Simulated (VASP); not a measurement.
Write the native input for VASP 6.6.1 that does the following.

* Task: single point
* Functional: PBEsol
* Potentials or basis: VASP PAW PBE potentials, release 64 (Ti_sv)
* Cutoff: 500 eV
* k mesh: 18 × 18 × 10
* Occupations: gaussian, width 0.1 eV
* Spin: no spin polarisation
* Dipole correction: no
* Further INCAR settings: ALGO = Normal; EDIFF = 1e-06; NBANDS = 19

The structure of Ti lies in POSCAR:

```
Ti
1.0
    2.9005890820      0.0000000000      0.0000000000
   -1.4502945410      2.5119838310      0.0000000000
    0.0000000000      0.0000000000      4.5906104538
Ti
2
Direct
    0.3333333333      0.6666666667      0.2500000000
    0.6666666667      0.3333333333      0.7500000000
```

One way to write it, as run:

INCAR

```
PREC = Accurate
ENCUT = 500
EDIFF = 1E-6
ISMEAR = 0
SIGMA = 0.1
LREAL = False
LASPH = True
NELM = 120
ALGO = Normal
ISIF = 2
LWAVE = False
LCHARG = True
GGA = PS
LELF = True
LVHAR = True
NBANDS = 19
GGA_COMPAT = False
```

KPOINTS

```
Automatic mesh
0
Gamma
  18 18 10
```

Potentials or basis: VASP PAW PBE potentials, release 64 (Ti_sv).

Run with:

```bash
$ cat potpaw_PBE.64/Ti_sv/POTCAR > POTCAR
$ mpirun -np 1 vasp_std > vasp.out
```

Results of the run:

```json
{"Pressure": "-0.3 GPa", "Band gap on the k mesh": "zero (bands 12 and 13 overlap by 1.11 eV)"}
```

Caveat: the PAW data sets were made with another functional, which shifts forces and pressure a little.

Wall time 100 s on 1 thread of Intel Xeon 8481C, on a shared host, peak memory 0.24 GiB.
